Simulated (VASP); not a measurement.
# Si3Ge (P-4m2) in VASP: a series of runs

The runs below take Si3Ge through single point, with r2SCAN.

Program: VASP 6.6.1. These are calculated values, not measurements. Logs are shortened: lines on timing, memory, paths and dates and some standing lists are left out, and cuts for length are marked.

## Step 1: The cell of the first run

Symmetry: P-4m2, No. 115, tetragonal system. Conventional cell: a = 3.888 Å, b = 3.888 Å, c = 5.761 Å, α = 90.00°, β = 90.00°, γ = 90.00°. Within 3.2 Å of Si (site symmetry 2mm) lie 2 Si at 2.40 Å and 2 Ge at 2.44 Å. Si (site symmetry -4m2) has 4 Si at 2.40 Å within 3.2 Å. Ge (site symmetry -4m2) has 4 Si at 2.44 Å within 3.2 Å.

## Step 2: Single point, r2SCAN (uniaxial z strain +5.1%)

File POSCAR:

```
Si3Ge
1.0
    3.8880966177      0.0000000000      0.0000000000
    0.0000000000      3.8880966177      0.0000000000
    0.0000000000      0.0000000000      5.7611516836
Si Ge
3 1
Direct
    0.5000000000      0.0000000000      0.7548774920
    0.5000000000      0.5000000000      0.0000000000
    0.0000000000      0.5000000000      0.2451225080
    0.0000000000      0.0000000000      0.5000000000
```

File INCAR.step1:

```
SYSTEM = Si3Ge
  PREC = Accurate
  ENCUT = 520
  ISMEAR = 0
  SIGMA = 0.01
  LREAL = .FALSE.
  LASPH = .TRUE.
  NELM = 60
  NBANDS = 21
  GGA = PE
  ALGO = Normal
  EDIFF = 1E-4
  LWAVE = .TRUE.
  LCHARG = .FALSE.
```

File INCAR.step2:

```
SYSTEM = Si3Ge
  PREC = Accurate
  ENCUT = 520
  EDIFF = 1E-6
  ISMEAR = 0
  SIGMA = 0.01
  LREAL = .FALSE.
  LASPH = .TRUE.
  NELM = 60
  ALGO = Normal
  ISIF = 2
  LWAVE = .FALSE.
  LCHARG = .FALSE.
  METAGGA = R2SCAN
  LMIXTAU = .TRUE.
  NBANDS = 21
  ISTART = 1
```

File KPOINTS:

```
Automatic mesh
0
G
  6 6 6
  0 0 0
```

Potentials or basis: VASP PAW PBE potentials, release 64 (Si, Ge_d).

On the command line:

```bash
$ cat potpaw_PBE.64/Si/POTCAR potpaw_PBE.64/Ge_d/POTCAR > POTCAR
$ cp INCAR.step1 INCAR
$ mpirun -np 1 vasp_std > vasp.out
$ cp INCAR.step2 INCAR
$ mpirun -np 1 vasp_std > vasp.out
```

OUTCAR:

```text
SYSTEM = Si3Ge
   PREC = Accurate
   ENCUT = 520
   EDIFF = 1E-6
   ISMEAR = 0
   LREAL = .FALSE.
   LASPH = .TRUE.
   NELM = 60
   ISIF = 2
   METAGGA = R2SCAN
   ISTART = 1

 ion  position               nearest neighbor table
   1  0.500  0.000  0.755-   2 2.40   2 2.40   4 2.44   4 2.44
   2  0.500  0.500  0.000-   1 2.40   3 2.40   1 2.40   3 2.40
   3  0.000  0.500  0.245-   2 2.40   2 2.40   4 2.44   4 2.44
   4  0.000  0.000  0.500-   1 2.44   3 2.44   3 2.44   1 2.44

  LATTYP: Found a simple tetragonal cell.
 ALAT       =     3.8880966177
 C/A-ratio  =     1.4817408748

  Lattice vectors:

 A1 = (   3.8880966177,   0.0000000000,   0.0000000000)
 A2 = (   0.0000000000,   3.8880966177,   0.0000000000)
 A3 = (   0.0000000000,   0.0000000000,   5.7611516836)

Analysis of symmetry for initial positions (statically):
=====================================================================
 Subroutine PRICEL returns:
 Original cell was already a primitive cell.

 Routine SETGRP: Setting up the symmetry group for a
 simple tetragonal supercell.

 Subroutine GETGRP returns: Found  8 space group operations
 (whereof  8 operations were pure point group operations)
 out of a pool of 16 trial point group operations.

The static configuration has the point symmetry D_2d.

Analysis of symmetry for dynamics (positions and initial velocities):
=====================================================================
 Subroutine PRICEL returns:
 Original cell was already a primitive cell.

 Routine SETGRP: Setting up the symmetry group for a
 simple tetragonal supercell.

 Subroutine GETGRP returns: Found  8 space group operations
 (whereof  8 operations were pure point group operations)
 out of a pool of 16 trial point group operations.

The dynamic configuration has the point symmetry D_2d.

 Subroutine INISYM returns: Found  8 space group operations
 (whereof  8 operations are pure point group operations),
 and found     1 'primitive' translations

----------------------------------------------------------------------------------------

                                     Primitive cell

  volume of cell :      87.0930

  direct lattice vectors                    reciprocal lattice vectors
     3.888096618  0.000000000  0.000000000     0.257195255  0.000000000  0.000000000
     0.000000000  3.888096618  0.000000000     0.000000000  0.257195255  0.000000000
     0.000000000  0.000000000  5.761151684     0.000000000  0.000000000  0.173576405

  length of vectors
     3.888096618  3.888096618  5.761151684     0.257195255  0.257195255  0.173576405

  position of ions in fractional coordinates (direct lattice)
     0.500000000  0.000000000  0.754877492
     0.500000000  0.500000000  0.000000000
     0.000000000  0.500000000  0.245122508
     0.000000000  0.000000000  0.500000000

  ion indices of the primitive-cell ions
   primitive index   ion index
                 1           1
                 2           2
                 3           3
                 4           4

----------------------------------------------------------------------------------------

 KPOINTS: Automatic mesh

Automatic generation of k-mesh.
 Grid dimensions read from file:
 generate k-points for:    6    6    6

 Generating k-lattice:

  Cartesian coordinates                     Fractional coordinates (reciprocal lattice)
     0.042865876  0.000000000  0.000000000     0.166666667  0.000000000  0.000000000
     0.000000000  0.042865876  0.000000000     0.000000000  0.166666667  0.000000000
     0.000000000  0.000000000  0.028929401     0.000000000  0.000000000  0.166666667

  Length of vectors
     0.042865876  0.042865876  0.028929401

  Shift w.r.t. Gamma in fractional coordinates (k-lattice)
     0.000000000  0.000000000  0.000000000

 Subroutine IBZKPT returns following result:
 ===========================================

 Found     40 irreducible k-points:

 Following reciprocal coordinates:
            Coordinates               Weight
  0.000000  0.000000  0.000000      1.000000
  0.166667  0.000000  0.000000      4.000000
  0.333333  0.000000  0.000000      4.000000
  0.500000  0.000000  0.000000      2.000000
  0.166667  0.166667  0.000000      4.000000
  0.333333  0.166667  0.000000      8.000000
[... 16 lines left out ...]
  0.333333  0.000000  0.333333      8.000000
  0.500000  0.000000  0.333333      4.000000
 [... further k-points ...]
   k-points           NKPTS =     40   k-points in BZ     NKDIM =     40   number of bands    NBANDS=     21
   number of dos      NEDOS =    301   number of ions     NIONS =      4
   total plane-waves  NPLWV =  43200
   dimension x,y,z NGX =    30 NGY =   30 NGZ =   48
   dimension x,y,z NGXF=    60 NGYF=   60 NGZF=   96
   ions per type =               3   1
   NGX,Y,Z   is equivalent  to a cutoff of  12.83, 12.83, 13.85 a.u.
   NGXF,Y,Z  is equivalent  to a cutoff of  25.65, 25.65, 27.70 a.u.
 SYSTEM =  Si3Ge
   PREC   = accura    normal or accurate (medium, high low for compatibility)
   ISTART =      1    job   : 0-new  1-cont  2-samecut
   ICHARG =      0    charge: 1-file 2-atom 10-const
   ISPIN  =      1    spin polarized calculation?
   LNONCOLLINEAR =      F non collinear calculations
   LSORBIT =      F    spin-orbit coupling
   LASPH  =      T    aspherical Exc in radial PAW
   ENCUT  =  520.0 eV  38.22 Ry    6.18 a.u.   7.23  7.23 10.71*2*pi/ulx,y,z
   NELM   =     60;   NELMIN=  2; NELMDL=  0     # of ELM steps
   EDIFF  = 0.1E-05   stopping-criterion for ELM
   LREAL  =      F    real-space projection
   EDIFFG = 0.1E-04   stopping-criterion for IOM
   NSW    =      0    number of steps for IOM
   IBRION =     -1    ionic relax: 0-MD 1-quasi-New 2-CG
   NFREE  =      0    steps in history (QN), initial steepest desc. (CG)
   ISIF   =      2    stress and relaxation
   ISYM   =      2    0-nonsym 1-usesym 2-fastsym
   POTIM  = 0.5000    time-step for ionic-motion
   TEBEG  =    0.0;   TEEND  =   0.0 temperature during run
   PSTRESS=    0.0 pullay stress
   NELECT =      26.0000    total number of electrons
   NUPDOWN=      -1.0000    fix difference up-down
   EMIN   =  10.00;   EMAX   =-10.00  energy-range for DOS
   EFERMI =   0.00;   METHOD = LEGACY
   ISMEAR =     0;   SIGMA  =   0.01  broadening in eV -4-tet -1-fermi 0-gaus
   EFERMI_NEDOS =   21; number of points for ismear=-14 and -15
   IALGO  =     38    algorithm
   IMIX   =      4    mixing-type and parameters
     AMIX     =   0.40;   BMIX     =  1.00
     AMIX_MAG =   1.60;   BMIX_MAG =  1.00
  volume/ion in A,a.u.               =      21.77       146.93
  Fermi-wavevector in a.u.,A,eV,Ry     =   1.094136  2.067618 16.288004  1.197135
  Thomas-Fermi vector in A             =   2.230435
   LORBIT       =      0    0 simple, 1 ext, 2 COOP (PROOUT), +10 PAW based schemes
   METAGGA = R2SCAN    functional components
   LHFCALC =     F    Hartree Fock is set to
   AEXX    =    0.0000 exact exchange contribution
   IVDW    =     0    specifies the selected vdW correction
   LEPSILON=     F    determine dielectric tensor
   LRPA    =     F    only Hartree local field effects (RPA)
 non-spin polarized calculation
 Gauss-broadening in eV      SIGMA  =   0.01
  energy-cutoff  :      520.00
  volume of cell :       87.09
 maximum number of plane-waves:      2376
 NGX is ok and might be reduce to    30
   NGX = 15   NGY = 15   NGZ = 21

 number of electron      26.0000014 magnetization

 Free energy of the ion-electron system (eV)
  ---------------------------------------------------
  ext. energy  EPLUGINS =         0.00000000
  ---------------------------------------------------
  free energy    TOTEN  =       -40.04299613 eV

  energy without entropy =      -40.04299613  energy(sigma->0) =      -40.04299613

 E-fermi :   5.1861     XC(G=0):  -9.9015

 val. band max:        5.1091411648   @ k =   0.0000   0.0000   0.0000
 cond. band min:       5.5093357393   @ k =   0.5000   0.5000   0.0000
 fundamental gap:      0.4001945745
 Fermi energy:         5.1861319088

 k-point     1 :       0.0000    0.0000    0.0000
  band No.  band energies     occupation
      1     -19.8807      2.00000
      2     -19.8700      2.00000
      3     -19.8700      2.00000
      4     -19.8470      2.00000
      5     -19.8455      2.00000
      6      -7.3971      2.00000
[... 13 lines left out ...]
     20      13.0032      0.00000
     21      13.0486      0.00000

 k-point     2 :       0.1667    0.0000    0.0000
  band No.  band energies     occupation
      1     -19.8788      2.00000
      2     -19.8710      2.00000
      3     -19.8700      2.00000
      4     -19.8463      2.00000
      5     -19.8461      2.00000
      6      -7.1534      2.00000
[... 13 lines left out ...]
     20      12.6799      0.00000
     21      13.1243      0.00000

 k-point     3 :       0.3333    0.0000    0.0000
  band No.  band energies     occupation
      1     -19.8754      2.00000
      2     -19.8727      2.00000
      3     -19.8698      2.00000
      4     -19.8473      2.00000
      5     -19.8446      2.00000
      6      -6.4485      2.00000
[... 13 lines left out ...]
     20      11.6363      0.00000
     21      11.9024      0.00000

 k-point     4 :       0.5000    0.0000    0.0000
  band No.  band energies     occupation
      1     -19.8744      2.00000
      2     -19.8729      2.00000
      3     -19.8698      2.00000
      4     -19.8480      2.00000
      5     -19.8436      2.00000
      6      -5.5506      2.00000
[... 13 lines left out ...]
     20      10.9072      0.00000
     21      11.1049      0.00000

 k-point     5 :       0.1667    0.1667    0.0000
  band No.  band energies     occupation
      1     -19.8769      2.00000
      2     -19.8711      2.00000
      3     -19.8706      2.00000
      4     -19.8467      2.00000
      5     -19.8456      2.00000
      6      -6.9092      2.00000
[... 13 lines left out ...]
     20      11.8646      0.00000
     21      12.0651      0.00000

 k-point     6 :       0.3333    0.1667    0.0000
  band No.  band energies     occupation
      1     -19.8742      2.00000
      2     -19.8722      2.00000
      3     -19.8701      2.00000
      4     -19.8480      2.00000
      5     -19.8441      2.00000
      6      -6.2023      2.00000
[... 13 lines left out ...]
     20      10.5652      0.00000
     21      11.9117      0.00000

 k-point     7 :       0.5000    0.1667    0.0000
  band No.  band energies     occupation
      1     -19.8743      2.00000
      2     -19.8719      2.00000
      3     -19.8694      2.00000
      4     -19.8487      2.00000
      5     -19.8433      2.00000
      6      -5.3010      2.00000
[... 13 lines left out ...]
     20      11.9575      0.00000
     21      11.9846      0.00000
[... 291 lines left out ...]
      1     -19.8740      2.00000
      2     -19.8740      2.00000
      3     -19.8635      2.00000
      4     -19.8508      2.00000
      5     -19.8417      2.00000
      6      -3.7379      2.00000
[... 13 lines left out ...]
     20      13.7069      0.00000
     21      13.7069      0.00000

 k-point    21 :       0.0000    0.0000    0.3333
  band No.  band energies     occupation
      1     -19.8807      2.00000
      2     -19.8701      2.00000
      3     -19.8701      2.00000
      4     -19.8469      2.00000
      5     -19.8455      2.00000
      6      -6.9539      2.00000
[... 13 lines left out ...]
     20      11.3888      0.00000
     21      12.4613      0.00000

 k-point    22 :       0.1667    0.0000    0.3333
  band No.  band energies     occupation
      1     -19.8788      2.00000
      2     -19.8710      2.00000
      3     -19.8700      2.00000
      4     -19.8462      2.00000
      5     -19.8461      2.00000
      6      -6.7211      2.00000
[... 13 lines left out ...]
     20      10.9443      0.00000
     21      11.5554      0.00000

 k-point    23 :       0.3333    0.0000    0.3333
  band No.  band energies     occupation
      1     -19.8754      2.00000
      2     -19.8727      2.00000
      3     -19.8699      2.00000
      4     -19.8473      2.00000
      5     -19.8445      2.00000
      6      -6.0717      2.00000
[... 13 lines left out ...]
     20      12.0492      0.00000
     21      12.9089      0.00000

 k-point    24 :       0.5000    0.0000    0.3333
  band No.  band energies     occupation
      1     -19.8745      2.00000
      2     -19.8729      2.00000
      3     -19.8698      2.00000
      4     -19.8480      2.00000
      5     -19.8436      2.00000
      6      -5.4065      2.00000
[... 13 lines left out ...]
     20      13.0831      0.00000
     21      13.3689      0.00000

 [... further k-points ...]

------------------------ aborting loop because EDIFF is reached ----------------------------------------

  FORCE on cell =-STRESS in cart. coord.  units (eV):
  Direction    XX          YY          ZZ          XY          YZ          ZX
  --------------------------------------------------------------------------------------
  -------------------------------------------------------------------------------------
  Total       -1.3203664     -1.3203664     -4.1664744      0.0000000      0.0000000      0.0000000
  in kB      -24.2896712    -24.2896712    -76.6471287      0.0000000      0.0000000      0.0000000
  external PRESSURE =     -41.7421570 kB  Pullay stress =       0.0000000 kB

 VOLUME and BASIS-vectors are now :
 -----------------------------------------------------------------------------
  energy-cutoff  :      520.00
  volume of cell :       87.09
      direct lattice vectors                 reciprocal lattice vectors
     3.888096618  0.000000000  0.000000000     0.257195255  0.000000000  0.000000000
     0.000000000  3.888096618  0.000000000     0.000000000  0.257195255  0.000000000
     0.000000000  0.000000000  5.761151684     0.000000000  0.000000000  0.173576405

 POSITION                                       TOTAL-FORCE (eV/Angst)
 -----------------------------------------------------------------------------------
      1.94405      0.00000      4.34896         0.000000      0.000000      0.014422
      1.94405      1.94405      0.00000         0.000000     -0.000000      0.000000
      0.00000      1.94405      1.41219         0.000000      0.000000     -0.014422
      0.00000      0.00000      2.88058         0.000000      0.000000      0.000000
 -----------------------------------------------------------------------------------
    total drift:                                0.000000      0.000000      0.000000

  FREE ENERGIE OF THE ION-ELECTRON SYSTEM (eV)
  ---------------------------------------------------
  free  energy   TOTEN  =       -40.0429961305 eV

  energy  without entropy=      -40.0429961305  energy(sigma->0) =      -40.04299613
```

Run time: 2 min. Hardware: 1 thread of Intel Xeon 6975P-C (Granite Rapids), shared host; peak memory 0.24 GiB.

What came out:

| Property | Result |
| --- | --- |
| Free energy | -40.0430 eV |
| Pressure | -4.2 GPa |
| Largest force | 0.014 eV/Å |
| Band gap on the k mesh | 0.40 eV, indirect (least direct gap 1.06 eV) |

Forces in eV/Å, atoms in the order of the input:
```
Si   0.000  0.000  0.014
Si   0.000  0.000  0.000
Si   0.000  0.000 -0.014
Ge   0.000  0.000  0.000
```

Stress tensor (GPa, compression positive):
```
-2.43  0.00  0.00
 0.00 -2.43  0.00
 0.00  0.00 -7.66
```

Caveat: the cell differs from its parent crystal (uniaxial z strain +5.1%); the PAW data sets were made with another functional, which shifts forces and pressure a little. A k mesh can miss the band edges.

## Step 3: Single point, r2SCAN (strain +3.9%)

File POSCAR:

```
Si3Ge
1.0
    4.0389547665      0.0000000000      0.0000000000
    0.0000000000      4.0389547665      0.0000000000
    0.0000000000      0.0000000000      5.6964442879
Si Ge
3 1
Direct
    0.5000000000      0.0000000000      0.7551083715
    0.5000000000      0.5000000000      0.0000000000
    0.0000000000      0.5000000000      0.2448916285
    0.0000000000      0.0000000000      0.5000000000
```

File INCAR.step1:

```
SYSTEM = Si3Ge
PREC = Accurate ; ENCUT = 520
ISMEAR = 0 ; SIGMA = 0.01
LREAL = .FALSE. ; LASPH = .TRUE.
NELM = 80 ; NBANDS = 21
GGA = PE ; ALGO = Normal
EDIFF = 1E-4 ; LWAVE = .TRUE.
LCHARG = .FALSE.
```

File INCAR.step2:

```
SYSTEM = Si3Ge
PREC = Accurate ; ENCUT = 520
EDIFF = 1E-7 ; ISMEAR = 0
SIGMA = 0.01 ; LREAL = .FALSE.
LASPH = .TRUE. ; NELM = 80
ALGO = Normal ; ISIF = 2
LWAVE = .FALSE. ; LCHARG = .FALSE.
METAGGA = R2SCAN ; LMIXTAU = .TRUE.
NBANDS = 21 ; ISTART = 1
```

KPOINTS is that of step 2.

Potentials or basis: VASP PAW PBE potentials, release 64 (Si, Ge_d).

On the command line:

```bash
$ cat potpaw_PBE.64/Si/POTCAR potpaw_PBE.64/Ge_d/POTCAR > POTCAR
$ cp INCAR.step1 INCAR
$ mpirun -np 1 vasp_std > vasp.out
$ cp INCAR.step2 INCAR
$ mpirun -np 1 vasp_std > vasp.out
```

It took 2.2 min on 1 thread of Intel Xeon 6975P-C (Granite Rapids), shared host; peak memory 0.23 GiB.

The run converged. Its results:

| Property | Result |
| --- | --- |
| Free energy | -39.8599 eV |
| Pressure | -8.2 GPa |
| Largest force | 0.014 eV/Å |
| Band gap on the k mesh | 0.76 eV, indirect (least direct gap 1.01 eV) |

Forces on the atoms (eV/Å):
```
Si   0.000  0.000  0.014
Si   0.000  0.000  0.000
Si   0.000  0.000 -0.014
Ge   0.000  0.000  0.000
```

Levels at points of the mesh, in eV from the valence-band top:
| k point | band 9 | band 10 | band 11 | band 12 | band 13 | band 14 | band 15 | band 16 | band 17 | band 18 |
| --- | --- | --- | --- | --- | --- | --- | --- | --- | --- | --- |
| (0.00, 0.00, 0.00) | -2.77 | -2.77 | -0.01 | 0.00 | 0.00 | 1.01 | 1.16 | 1.76 | 2.67 | 2.67 |
| (0.50, 0.00, 0.00) | -5.53 | -3.50 | -3.44 | -1.47 | -1.18 | 2.32 | 2.61 | 4.74 | 4.88 | 5.08 |
| (0.50, 0.50, 0.00) | -7.85 | -2.80 | -2.73 | -2.73 | -2.67 | 0.76 | 1.19 | 1.19 | 1.36 | 9.46 |
| (0.00, 0.00, 0.50) | -3.67 | -1.95 | -1.95 | -1.68 | -1.68 | 1.20 | 1.51 | 3.27 | 3.33 | 5.59 |
| (0.50, 0.00, 0.50) | -6.72 | -1.39 | -1.21 | -1.18 | -1.06 | 0.87 | 1.31 | 3.50 | 3.60 | 3.74 |
| (0.50, 0.50, 0.50) | -7.72 | -3.56 | -3.56 | -3.55 | -3.51 | 4.52 | 4.58 | 4.65 | 4.65 | 4.78 |

Caveat: the cell differs from its parent crystal (strain +3.9%); the PAW data sets were made with another functional, which shifts forces and pressure a little. A k mesh can miss the band edges.
